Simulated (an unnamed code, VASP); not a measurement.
**Pb in VASP and in the unnamed code**

Contents of INCAR:

```
SYSTEM = Pb
PREC = Accurate
ENCUT = 600
EDIFF = 1E-6
ISMEAR = -1
SIGMA = 0.05
LREAL = .False.
LASPH = .True.
NELM = 60
ALGO = Normal
ISIF = 3
LWAVE = .False.
LCHARG = .False.
GGA = CA
IBRION = 2
NSW = 45
EDIFFG = -0.005
```

File KPOINTS:

```
Automatic mesh
0
Gamma
  14 14 8
  0 0 0
```

File POSCAR:

```
Pb
1.0
    3.4166622486      0.0000000000      0.0000000000
   -1.7083311243      2.9589163035      0.0000000000
    0.0000000000      0.0000000000      5.7041585689
Pb
2
Direct
    0.3333333333      0.6666666667      0.2500000000
    0.6666666667      0.3333333333      0.7500000000
```

Input for the unnamed code:

```yaml
crystal:
  lattice:
    - [3.4166622486, 0.0, 0.0]
    - [-1.7083311243, 2.9589163035, 0.0]
    - [0.0, 0.0, 5.7041585689]
  atoms:
    - { symbol: Pb, position: [0.3333333333, 0.6666666667, 0.25] }
    - { symbol: Pb, position: [0.6666666667, 0.3333333333, 0.75] }
kpoints:
  mp_grid: { grid: [14, 14, 8] }
scf:
  occupations: { method: fermi_dirac, width: 0.05 }
hamiltonian:
  xc: lda
  pseudopotentials: { kind: all_electron, lapw: { basis_error: 0.0005 } }
output:
  forces: true
  stress: true
  eigenvalues: true
  populations: true
relax:
  f_tol: 0.005
  max_steps: 25
  cell: {}
```

Alike in both runs: task relaxation of cell and atoms; functional LDA; k mesh 14 × 14 × 8; occupations fermi-dirac, width 0.05 eV; no spin polarisation.

```csv
,VASP,unnamed code
version,VASP 6.6.1,unnamed code
potentials or method,"VASP PAW LDA potentials, release 64 (Pb_d), cutoff 600 eV","all-electron LAPW, scalar-relativistic"
```

```tsv
	VASP	unnamed code	unnamed code less VASP
relaxed volume (Å³/atom)	28.88	28.83	-0.051
relaxed length of the cell vector where the two differ most in proportion (Å)	5.708	5.704	-0.0039
```

LDA's correlation is that of Perdew and Zunger in VASP and of Perdew and Wang (1992) in the unnamed code. The unnamed code ran all-electron here, and VASP with PAW potentials.

Neither program's run includes spin-orbit coupling.

Time and hardware:

|  | VASP | unnamed code |
| --- | --- | --- |
| wall time | not given | 64 s |
| run on | 1 core | 1 thread |
| processor | Intel Xeon 6975P-C (Granite Rapids) | Arm Neoverse V2 |
| launch command | `mpirun -np 1 vasp_std > vasp.out` | `dft run input.yaml --threads 1 --pin off --max-ram 3072MiB --backend cpu --events-out ev --progress --plain --runs-dir out` |

Each time is that of a single run on a shared host, so it is rough. The unnamed code's time covers its whole relaxation, of 2 steps. The unnamed code was a development build.
